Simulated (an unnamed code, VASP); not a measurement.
**AlSiN in VASP and in the unnamed code**

File INCAR:

```
SYSTEM = AlSiN
ALGO = Normal
EDIFF = 1E-7
EDIFFG = -0.04
ENCUT = 600
GGA = PE
GGA_COMPAT = .FALSE.
IBRION = 2
ISIF = 3
ISMEAR = 0
LASPH = .TRUE.
LCHARG = .FALSE.
LREAL = .FALSE.
LWAVE = .FALSE.
NELM = 120
NELMIN = 4
NSW = 90
PREC = Accurate
SIGMA = 0.1
```

The input KPOINTS:

```
k-points
0
G
  6 6 4
  0 0 0
```

POSCAR

```
AlSiN
1.0
    3.2411889400      0.0000000000      0.0000000000
    0.0000000000      3.2411889400      0.0000000000
    0.0000000000      0.0000000000      7.4126625400
Al Si N
2 2 2
Direct
    0.0000000000      0.5000000000      0.8751037100
    0.5000000000      0.0000000000      0.1248962900
    0.5000000000      0.0000000000      0.6731803400
    0.0000000000      0.5000000000      0.3268196600
    0.0000000000      0.0000000000      0.0000000000
    0.5000000000      0.5000000000      0.0000000000
```

Input for the unnamed code:

```yaml
crystal:
  lattice:
    - [3.24118894, 0.0, 0.0]
    - [0.0, 3.24118894, 0.0]
    - [0.0, 0.0, 7.41266254]
  atoms:
    - { symbol: Al, position: [0.0, 0.5, 0.87510371] }
    - { symbol: Al, position: [0.5, 0.0, 0.12489629] }
    - { symbol: Si, position: [0.5, 0.0, 0.67318034] }
    - { symbol: Si, position: [0.0, 0.5, 0.32681966] }
    - { symbol: "N", position: [0.0, 0.0, 0.0] }
    - { symbol: "N", position: [0.5, 0.5, 0.0] }
basis:
  ecutwfc: 420
kpoints:
  mp_grid: { grid: [6, 6, 4] }
hamiltonian:
  xc: pbe
scf:
  occupations: { method: gaussian, width: 0.1 }
  lower_state_search: "off"
output:
  forces: true
  stress: true
  eigenvalues: true
relax:
  adjacent_minimum: "off"
  f_tol: 0.04
  max_steps: 70
  cell: { stress_tol: 0.4 }
```

Change from the starting cell: species swapped into the PrIO type (P4/nmm, No. 129).

Alike in both runs: task relaxation of cell and atoms; functional PBE; k mesh 6 × 6 × 4; occupations gaussian, width 0.1 eV; no spin polarisation.

|  | VASP | unnamed code |
| --- | --- | --- |
| version | VASP 6.6.1 | unnamed code |
| potentials or method | VASP PAW PBE potentials, release 64 (Al, Si, N), cutoff 600 eV | scalar-relativistic, plane waves, PAW |
| valence electrons in the cell | 24 | 24 |

The unnamed code gave:

```
gap on the k mesh at the Fermi level, each at its own relaxed structure (eV) : none
relaxed volume (Å³/atom)                                                     : 17.08
relaxed cell length with the largest relative difference (Å)                 : 7.344
```

Problem. Which values does VASP return?

Solution. gap on the k mesh at the Fermi level, each at its own relaxed structure (eV): none; relaxed volume (Å³/atom): 17.16; relaxed cell length with the largest relative difference (Å): 7.391.

A gap of «none» marks a metal or a gap that the smearing closes.

Noted on VASP's run: the volume moved by over 15 %.

Cost of the runs:

|  | VASP | unnamed code |
| --- | --- | --- |
| wall time | not given | 114 s |
| run on | 1 core | 1 thread |
| processor | Intel Xeon 6975P-C (Granite Rapids) | Intel Xeon at 2.5 GHz (Skylake/Cascade Lake) |
| launch command | `mpirun -np 1 vasp_std > vasp.out` | `dft run input.yaml --threads 1 --pin off --max-ram 2560MiB --backend cpu --events-out ev --progress --plain --runs-dir out` |

Each time is that of a single run on a shared host, so it is rough. The unnamed code's time covers its whole relaxation, of 20 steps. The unnamed code was a development build. These times show the scale of the cost.
